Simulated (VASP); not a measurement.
BaTiO3, 5 atoms in the cell. The structure is tetragonal, space group P4mm (No. 99). The conventional cell has a = 4.062 Å, b = 4.062 Å, c = 4.062 Å, α = 90.00°, β = 90.00°, γ = 90.00°. Within 3.8 Å of Ba (site symmetry 4mm) lie 12 O at 2.85 to 2.89 Å and 8 Ti at 3.50 to 3.54 Å. Within 2.6 Å of Ti (site symmetry 4mm) lie 6 O at 1.94 to 2.12 Å. Within 2.6 Å of O (site symmetry 4mm) lie 2 Ti at 1.94 to 2.12 Å. O (site symmetry 2mm) has 2 Ti at 2.03 Å within 2.7 Å.  This cell differs from its parent crystal: atoms displaced along a vibrational mode, the cell strained.

| Item | Value |
| --- | --- |
| Program | VASP 6.6.1 |
| Task | single point |
| Functional | PBE |
| Potentials or basis | VASP PAW PBE potentials, release 64 (Ba_sv, Ti_sv, O) |
| Cutoff | 520 eV |
| k mesh | 8 × 8 × 8 |
| Occupations | gaussian, width 0.05 eV |
| Spin | no spin polarisation |
| Hubbard terms | Ti d U = 4.0 eV |
| Dipole correction | no |
| Further INCAR settings | ALGO = Normal; EDIFF = 1e-06; NBANDS = 28 |

Potentials or basis: VASP PAW PBE potentials, release 64 (Ba_sv, Ti_sv, O).

The run is started by

```bash
$ cat potpaw_PBE.64/Ba_sv/POTCAR potpaw_PBE.64/Ti_sv/POTCAR potpaw_PBE.64/O/POTCAR > POTCAR
$ mpirun -np 1 vasp_std > vasp.out
```

Hardware: 1 thread of Intel(R) Xeon(R) Platinum 8259CL CPU @ 2.50GHz (Skylake/Cascade Lake), with other jobs on the host.

Question: Estimate the wall time of this run.

Answer: Wall time 2.2 min on 1 thread of Intel(R) Xeon(R) Platinum 8259CL CPU @ 2.50GHz (Skylake/Cascade Lake) (shared host), peak memory 0.27 GiB. Counts: scf iterations 17, k points 75.
